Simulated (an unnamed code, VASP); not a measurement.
**One calculation of GaSb3, two programs**

INCAR

```
PREC = Accurate
ENCUT = 520
EDIFF = 1E-7
ISMEAR = 0
SIGMA = 0.15
LREAL = False
LASPH = True
NELM = 80
ALGO = Normal
ISIF = 2
LWAVE = False
LCHARG = False
NBANDS = 22
```

KPOINTS

```
regular mesh
0
Gamma
  10 10 10
```

POSCAR

```
GaSb3
1.0
   -0.1448800451      3.6220011279      3.2235810038
    3.4771210828      0.0000000000      3.0787009587
    3.6220011279      3.6220011279     -0.1448800451
Ga Sb
1 3
Direct
    0.0000000000      0.0000000000      0.0000000000
    0.2500000000      0.2500000000      0.2500000000
    0.7500000000      0.7500000000      0.7500000000
    0.5000000000      0.5000000000      0.5000000000
```

Input for the unnamed code:

```yaml
crystal:
  lattice:
    - [-0.1448800451, 3.6220011279, 3.2235810038]
    - [3.4771210828, 0.0, 3.0787009587]
    - [3.6220011279, 3.6220011279, -0.1448800451]
  atoms:
    - { symbol: Ga, position: [0.0, 0.0, 0.0] }
    - { symbol: Sb, position: [0.25, 0.25, 0.25] }
    - { symbol: Sb, position: [0.75, 0.75, 0.75] }
    - { symbol: Sb, position: [0.5, 0.5, 0.5] }
basis:
  ecutwfc: 420
kpoints:
  mp_grid: { grid: [10, 10, 10] }
hamiltonian:
  xc: lda
  pseudopotentials: { kind: paw, paw: { folder: soft_1 } }
scf:
  occupations: { method: gaussian, width: 0.15 }
output:
  forces: true
  stress: true
  eigenvalues: true
```

Change from the starting cell: engineering shear strain xz -0.0800, normal strain along z -0.1100.

Alike in both runs: task single point; functional LDA; k mesh 10 × 10 × 10; occupations gaussian, width 0.15 eV; no spin polarisation.

```csv
,VASP,unnamed code
version,VASP 6.6.1,unnamed code
potentials or method,"VASP PAW LDA potentials, release 64 (Ga_d, Sb), cutoff 520 eV","scalar-relativistic, plane waves, PAW"
valence electrons in the cell,28,58
```

VASP gave:

| Property | Result |
| --- | --- |
| gap on the k mesh at the Fermi level (eV) | none |
| pressure (GPa) | 12.1 |
| traceless stress, the component that is largest in VASP (GPa) | 2.31 |
| rms of the force components (eV/Å) | 0.144 |

**Question.** Estimate the unnamed code's values.

**Answer.** gap on the k mesh at the Fermi level (eV): none; pressure (GPa): 11.7; traceless stress, the component that is largest in VASP (GPa): 2.22; rms of the force components (eV/Å): 0.140.

LDA's correlation is that of Perdew and Zunger in VASP and of Perdew and Wang (1992) in the unnamed code. Atom by atom the forces differ by 0.004 eV/Å (rms over components). A gap of «none» marks a metal or a gap that the smearing closes. VASP's potentials hold 28 valence electrons a cell and the unnamed code's 58, so a difference there can come from the potentials and not from the codes.

Spin-orbit coupling is off throughout.

How long it took:

- unnamed code: 43 s of wall time on 2 threads of an Arm Neoverse N1, started by `dft run input.yaml --threads 2 --pin off --max-ram 4096MiB --backend cpu --events-out ev --progress --plain --runs-dir out`.

Each run was timed once on a host shared with other jobs, which can slow it. A time includes anything else that the run computed. The unnamed code was a development build. These times show the scale of the cost.
